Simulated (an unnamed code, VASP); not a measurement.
## NbSi2: VASP beside the unnamed code

```
Nb Si
1.0
     4.74887    0.00000    0.00000
    -2.37444    4.11264    0.00000
     0.00000    0.00000    6.55084
Nb Si
3 6
Direct
  0.50000 0.00000 0.50000
  0.50000 0.50000 0.83333
  0.00000 0.50000 0.16667
  0.15937 0.31873 0.50000
  0.84063 0.15937 0.83333
  0.68127 0.84063 0.16667
  0.84063 0.68127 0.50000
  0.15937 0.84063 0.83333
  0.31873 0.15937 0.16667
```

Alike in both runs: functional PBE; dispersion D3(BJ); k mesh 9 × 9 × 6; occupations gaussian, width 0.1 eV; no spin polarisation.

The unnamed code relaxed the structure, and its values are those at the end. VASP's run is a single point on that final structure, the one shown.

|  | VASP | unnamed code |
| --- | --- | --- |
| version | VASP 6.6.1 | unnamed code |
| potentials or method | VASP PAW PBE potentials, release 64 (Nb_sv, Si) | scalar-relativistic, plane waves, PAW |
| plane-wave cutoff (eV) | 520 | 420 |
| valence electrons in the cell | 63 | 63 |

|  | VASP | unnamed code | unnamed code less VASP |
| --- | --- | --- | --- |
| gap on the k mesh at the Fermi level (eV) | none | none | - |
| pressure (GPa) | -0.3 | 0.0 | +0.26 |

A gap of «none» marks a metal or a gap that the smearing closes.

Time and hardware:

- unnamed code: 50 s of wall time on 2 threads of an Intel Xeon Platinum 8488C (Sapphire Rapids), started by `dft run input.yaml --threads 2 --pin off --max-ram 5120MiB --backend cpu --events-out ev --progress --plain --runs-dir out`.

Each time is that of a single run on a shared host, so it is rough. The unnamed code's time covers its whole relaxation, of 6 steps. The unnamed code was a development build.
